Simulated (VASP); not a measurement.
# CoH3 (Fm-3m) in VASP: single point with PBE

Aim: the single point of CoH3 with PBE.

All numbers are computed with VASP 6.6.1; they aren't measurements. Logs are shortened: lines on timing, memory, paths and dates and some standing lists are left out, and cuts for length are marked.

## Step 1: The cell of the first run

It takes space group Fm-3m (No. 225, cubic). Conventional cell: a = 4.165 Å, b = 4.165 Å, c = 4.165 Å, α = 90.00°, β = 90.00°, γ = 90.00°. Within 2.4 Å of Co (site symmetry m-3m) lie 14 H at 1.80 to 2.08 Å. Within 2.4 Å of H (site symmetry -43m) lie 4 Co at 1.80 Å and 10 H at 1.80 to 2.08 Å. H (site symmetry m-3m) has 8 H at 1.80 Å and 6 Co at 2.08 Å within 2.4 Å.

## Step 2: Single point, PBE

POSCAR reads:

```
CoH3
1.0
    0.0000000000      2.0823481189      2.0823481189
    2.0823481189      0.0000000000      2.0823481189
    2.0823481189      2.0823481189      0.0000000000
Co H
1 3
Direct
    0.0000000000      0.0000000000      0.0000000000
    0.2500000000      0.2500000000      0.2500000000
    0.7500000000      0.7500000000      0.7500000000
    0.5000000000      0.5000000000      0.5000000000
```

INCAR.step1 reads:

```
SYSTEM = CoH3
PREC = Accurate ; ENCUT = 520
EDIFF = 1E-6 ; ISMEAR = 0
SIGMA = 0.1 ; LREAL = .FALSE.
LASPH = .TRUE. ; NELM = 60
ALGO = Normal ; ISIF = 2
LWAVE = .FALSE. ; LCHARG = .TRUE.
LMAXMIX = 4 ; GGA = PE
NBANDS = 14
```

KPOINTS.step1 reads:

```
Automatic mesh
0
G
  20 20 20
  0 0 0
```

INCAR.step2 reads:

```
SYSTEM = CoH3
PREC = Accurate ; ENCUT = 520
EDIFF = 1E-6 ; ISMEAR = -5
SIGMA = 0.1 ; LREAL = .FALSE.
LASPH = .TRUE. ; NELM = 60
ALGO = Normal ; ISIF = 2
LWAVE = .FALSE. ; LCHARG = .FALSE.
LMAXMIX = 4 ; GGA = PE
LORBIT = 11 ; NEDOS = 1001
ICHARG = 11
```

KPOINTS.step2 reads:

```
Automatic mesh
0
G
  30 30 30
  0 0 0
```

Potentials or basis: VASP PAW PBE potentials, release 64 (Co, H).

Command:

```console
$ cat potpaw_PBE.64/Co/POTCAR potpaw_PBE.64/H/POTCAR > POTCAR
$ cp INCAR.step1 INCAR
$ cp KPOINTS.step1 KPOINTS
$ mpirun -np 1 vasp_std > vasp.out
$ cp INCAR.step2 INCAR
$ cp KPOINTS.step2 KPOINTS
$ mpirun -np 1 vasp_std > vasp.out
```

OUTCAR:

```text
SYSTEM = CoH3
   PREC = Accurate
   ENCUT = 520
   EDIFF = 1E-6
   ISMEAR = -5
   LREAL = .FALSE.
   LASPH = .TRUE.
   NELM = 60
   ISIF = 2
   GGA = PE
   LORBIT = 11
   ICHARG = 11

 ion  position               nearest neighbor table
   1  0.000  0.000  0.000-   3 1.80   3 1.80   3 1.80   2 1.80   2 1.80   2 1.80   3 1.80   2 1.80

   2  0.250  0.250  0.250-   1 1.80   1 1.80   1 1.80   1 1.80
   3  0.750  0.750  0.750-   1 1.80   1 1.80   1 1.80   1 1.80
   4  0.500  0.500  0.500-

  LATTYP: Found a face centered cubic cell.
 ALAT       =     4.1646962378

  Lattice vectors:

 A1 = (   0.0000000000,   2.0823481189,   2.0823481189)
 A2 = (   2.0823481189,   0.0000000000,   2.0823481189)
 A3 = (   2.0823481189,   2.0823481189,   0.0000000000)

Analysis of symmetry for initial positions (statically):
=====================================================================
 Subroutine PRICEL returns:
 Original cell was already a primitive cell.

 Routine SETGRP: Setting up the symmetry group for a
 face centered cubic supercell.

 Subroutine GETGRP returns: Found 48 space group operations
 (whereof 48 operations were pure point group operations)
 out of a pool of 48 trial point group operations.

The static configuration has the point symmetry O_h .

Analysis of symmetry for dynamics (positions and initial velocities):
=====================================================================
 Subroutine PRICEL returns:
 Original cell was already a primitive cell.

 Routine SETGRP: Setting up the symmetry group for a
 face centered cubic supercell.

 Subroutine GETGRP returns: Found 48 space group operations
 (whereof 48 operations were pure point group operations)
 out of a pool of 48 trial point group operations.

The dynamic configuration has the point symmetry O_h .

 Subroutine INISYM returns: Found 48 space group operations
 (whereof 48 operations are pure point group operations),
 and found     1 'primitive' translations

----------------------------------------------------------------------------------------

                                     Primitive cell

  volume of cell :      18.0588

  direct lattice vectors                    reciprocal lattice vectors
     0.000000000  2.082348119  2.082348119    -0.240113550  0.240113550  0.240113550
     2.082348119  0.000000000  2.082348119     0.240113550 -0.240113550  0.240113550
     2.082348119  2.082348119  0.000000000     0.240113550  0.240113550 -0.240113550

  length of vectors
     2.944884951  2.944884951  2.944884951     0.415888869  0.415888869  0.415888869

  position of ions in fractional coordinates (direct lattice)
     0.000000000  0.000000000  0.000000000
     0.250000000  0.250000000  0.250000000
     0.750000000  0.750000000  0.750000000
     0.500000000  0.500000000  0.500000000

  ion indices of the primitive-cell ions
   primitive index   ion index
                 1           1
                 2           2
                 3           3
                 4           4

----------------------------------------------------------------------------------------

 KPOINTS: Automatic mesh

Automatic generation of k-mesh.
 Grid dimensions read from file:
 generate k-points for:   30   30   30

 Generating k-lattice:

  Cartesian coordinates                     Fractional coordinates (reciprocal lattice)
    -0.008003785  0.008003785  0.008003785     0.033333333  0.000000000  0.000000000
     0.008003785 -0.008003785  0.008003785     0.000000000  0.033333333  0.000000000
     0.008003785  0.008003785 -0.008003785     0.000000000  0.000000000  0.033333333

  Length of vectors
     0.013862962  0.013862962  0.013862962

  Shift w.r.t. Gamma in fractional coordinates (k-lattice)
     0.000000000  0.000000000  0.000000000

 TETIRR: Found   3593 inequivalent tetrahedra from   162000

 Subroutine IBZKPT returns following result:
 ===========================================

 Found    752 irreducible k-points:

 Following reciprocal coordinates:
            Coordinates               Weight
  0.000000  0.000000  0.000000      1.000000
  0.033333  0.000000  0.000000      8.000000
  0.066667  0.000000  0.000000      8.000000
  0.100000  0.000000  0.000000      8.000000
  0.133333  0.000000  0.000000      8.000000
  0.166667  0.000000  0.000000      8.000000
[... 16 lines left out ...]
  0.233333  0.033333  0.000000     24.000000
  0.266667  0.033333  0.000000     24.000000
 [... further k-points ...]
   k-points           NKPTS =    752   k-points in BZ     NKDIM =    752   number of bands    NBANDS=     10
   number of dos      NEDOS =   1001   number of ions     NIONS =      4
   total plane-waves  NPLWV =  13824
   dimension x,y,z NGX =    24 NGY =   24 NGZ =   24
   dimension x,y,z NGXF=    48 NGYF=   48 NGZF=   48
   ions per type =               1   3
   NGX,Y,Z   is equivalent  to a cutoff of  13.55, 13.55, 13.55 a.u.
   NGXF,Y,Z  is equivalent  to a cutoff of  27.10, 27.10, 27.10 a.u.
 SYSTEM =  CoH3
   PREC   = accura    normal or accurate (medium, high low for compatibility)
   ISTART =      0    job   : 0-new  1-cont  2-samecut
   ICHARG =     11    charge: 1-file 2-atom 10-const
   ISPIN  =      1    spin polarized calculation?
   LNONCOLLINEAR =      F non collinear calculations
   LSORBIT =      F    spin-orbit coupling
   LASPH  =      T    aspherical Exc in radial PAW
   ENCUT  =  520.0 eV  38.22 Ry    6.18 a.u.   5.48  5.48  5.48*2*pi/ulx,y,z
   NELM   =     60;   NELMIN=  2; NELMDL=  0     # of ELM steps
   EDIFF  = 0.1E-05   stopping-criterion for ELM
   LREAL  =      F    real-space projection
   EDIFFG = 0.1E-04   stopping-criterion for IOM
   NSW    =      0    number of steps for IOM
   IBRION =     -1    ionic relax: 0-MD 1-quasi-New 2-CG
   NFREE  =      0    steps in history (QN), initial steepest desc. (CG)
   ISIF   =      2    stress and relaxation
   ISYM   =      2    0-nonsym 1-usesym 2-fastsym
   POTIM  = 0.5000    time-step for ionic-motion
   TEBEG  =    0.0;   TEEND  =   0.0 temperature during run
   PSTRESS=    0.0 pullay stress
   NELECT =      12.0000    total number of electrons
   NUPDOWN=      -1.0000    fix difference up-down
   EMIN   =  10.00;   EMAX   =-10.00  energy-range for DOS
   EFERMI =   0.00;   METHOD = LEGACY
   ISMEAR =    -5;   SIGMA  =   0.10  broadening in eV -4-tet -1-fermi 0-gaus
   EFERMI_NEDOS =   21; number of points for ismear=-14 and -15
   IALGO  =     38    algorithm
   IMIX   =      4    mixing-type and parameters
     AMIX     =   0.40;   BMIX     =  1.00
     AMIX_MAG =   1.60;   BMIX_MAG =  1.00
  volume/ion in A,a.u.               =       4.51        30.47
  Fermi-wavevector in a.u.,A,eV,Ry     =   1.428582  2.699629 27.767412  2.040847
  Thomas-Fermi vector in A             =   2.548628
   LORBIT       =     11    0 simple, 1 ext, 2 COOP (PROOUT), +10 PAW based schemes
   GGA     = PE    functional components
   LHFCALC =     F    Hartree Fock is set to
   AEXX    =    0.0000 exact exchange contribution
   IVDW    =     0    specifies the selected vdW correction
   LEPSILON=     F    determine dielectric tensor
   LRPA    =     F    only Hartree local field effects (RPA)
 non-spin polarized calculation
 Fermi weights with tetrahedron method with Bloechl corrections
  energy-cutoff  :      520.00
  volume of cell :       18.06
 maximum number of plane-waves:       531
 NGX is ok and might be reduce to    24

 number of electron      11.9999999 magnetization

 Free energy of the ion-electron system (eV)
  ---------------------------------------------------
  ext. energy  EPLUGINS =         0.00000000
  ---------------------------------------------------
  free energy    TOTEN  =       -15.27795543 eV

  energy without entropy =      -15.27795543  energy(sigma->0) =      -15.27795543

 E-fermi :   9.1202     XC(G=0): -12.7164

 val. band max:        9.1717241738   @ k =  -0.2667   0.4667   0.2000
 cond. band min:       9.0965941903   @ k =  -0.3333   0.4000   0.0667
 fundamental gap:     -0.0751299834
 Fermi energy:         9.1202472262

 k-point     1 :       0.0000    0.0000    0.0000
  band No.  band energies     occupation
      1      -6.0516      2.00000
      2       6.3392      2.00000
      3       6.3392      2.00000
      4       6.3392      2.00000
      5       7.3739      2.00000
      6       7.3739      2.00000
      7      10.2351      0.00000
      8      13.9515      0.00000
      9      23.3714      0.00000
     10      23.3715      0.00000

 k-point     2 :       0.0333    0.0000    0.0000
  band No.  band energies     occupation
      1      -6.0229      2.00000
      2       6.2654      2.00000
      3       6.3467      2.00000
      4       6.3467      2.00000
      5       7.3690      2.00000
      6       7.3690      2.00000
      7      10.3041      0.00000
      8      13.8746      0.00000
      9      23.0887      0.00000
     10      23.3071      0.00000

 k-point     3 :       0.0667    0.0000    0.0000
  band No.  band energies     occupation
      1      -5.9369      2.00000
      2       6.0602      2.00000
      3       6.3685      2.00000
      4       6.3685      2.00000
      5       7.3554      2.00000
      6       7.3554      2.00000
      7      10.4918      0.00000
      8      13.6534      0.00000
      9      22.4621      0.00000
     10      23.1417      0.00000
[... 248 lines left out ...]
 k-point    23 :       0.2333    0.0333    0.0000
  band No.  band energies     occupation
      1      -4.7802      2.00000
      2       4.2334      2.00000
      3       6.4975      2.00000
      4       6.5131      2.00000
      5       7.2560      2.00000
      6       7.3999      2.00000
      7      11.4542      0.00000
      8      11.6547      0.00000
      9      19.9284      0.00000
     10      21.3486      0.00000

 k-point    24 :       0.2667    0.0333    0.0000
  band No.  band energies     occupation
      1      -4.3921      2.00000
      2       3.7646      2.00000
      3       6.4785      2.00000
      4       6.5082      2.00000
      5       7.3091      2.00000
      6       7.4502      2.00000
      7      11.0874      0.00000
      8      11.5605      0.00000
      9      19.7495      0.00000
     10      21.1705      0.00000

 [... further k-points ...]

------------------------ aborting loop because EDIFF is reached ----------------------------------------

  FORCE on cell =-STRESS in cart. coord.  units (eV):
  Direction    XX          YY          ZZ          XY          YZ          ZX
  --------------------------------------------------------------------------------------
  -------------------------------------------------------------------------------------
  Total       -0.0260231     -0.0260231     -0.0260231      0.0000000     -0.0000000      0.0000000
  in kB       -2.3087644     -2.3087644     -2.3087644      0.0000000     -0.0000000      0.0000000
  external PRESSURE =      -2.3087644 kB  Pullay stress =       0.0000000 kB

 VOLUME and BASIS-vectors are now :
 -----------------------------------------------------------------------------
  energy-cutoff  :      520.00
  volume of cell :       18.06
      direct lattice vectors                 reciprocal lattice vectors
     0.000000000  2.082348119  2.082348119    -0.240113550  0.240113550  0.240113550
     2.082348119  0.000000000  2.082348119     0.240113550 -0.240113550  0.240113550
     2.082348119  2.082348119  0.000000000     0.240113550  0.240113550 -0.240113550

 POSITION                                       TOTAL-FORCE (eV/Angst)
 -----------------------------------------------------------------------------------
      0.00000      0.00000      0.00000        -0.000000     -0.000000     -0.000000
      1.04117      1.04117      1.04117        -0.000000      0.000000     -0.000000
      3.12352      3.12352      3.12352         0.000000      0.000000      0.000000
      2.08235      2.08235      2.08235        -0.000000     -0.000000     -0.000000
 -----------------------------------------------------------------------------------
    total drift:                               -0.000000     -0.000000     -0.000000

  FREE ENERGIE OF THE ION-ELECTRON SYSTEM (eV)
  ---------------------------------------------------
  free  energy   TOTEN  =       -15.2779554289 eV

  energy  without entropy=      -15.2779554289  energy(sigma->0) =      -15.27795543

 total charge

# of ion       s       p       d       tot
------------------------------------------
    1        0.308   0.476   7.647   8.431
    2        0.502   0.032   0.000   0.534
    3        0.502   0.032   0.000   0.534
    4        0.401   0.027   0.000   0.427
--------------------------------------------------
tot          1.713   0.566   7.647   9.926
```

It took 42 s on 1 thread of Intel Xeon 6975P-C (Granite Rapids), shared host; peak memory 0.28 GiB.

Results:

- Valence electrons inside the program's atomic spheres: Co 8.43; H 0.53, 0.43 (each value once)

Levels at points of the mesh, in eV from the Fermi level:
```
           k point  band 2  band 3  band 4  band 5  band 6  band 7  band 8  band 9  band 10
(0.00, 0.00, 0.00)   -2.78   -2.78   -2.78   -1.75   -1.75    1.11    4.83   14.25    14.25
(0.50, 0.00, 0.00)   -9.28   -2.81   -2.81   -1.28   -1.28    0.43    1.17   11.56    12.27
(0.50, 0.50, 0.00)   -7.89   -6.97   -1.23   -1.18   -1.18    1.21    4.39    5.07     5.07
```

Caveat: the run has no spin polarisation. Spin polarisation is off, so any magnetic state and its effect on volume and gap are missing.
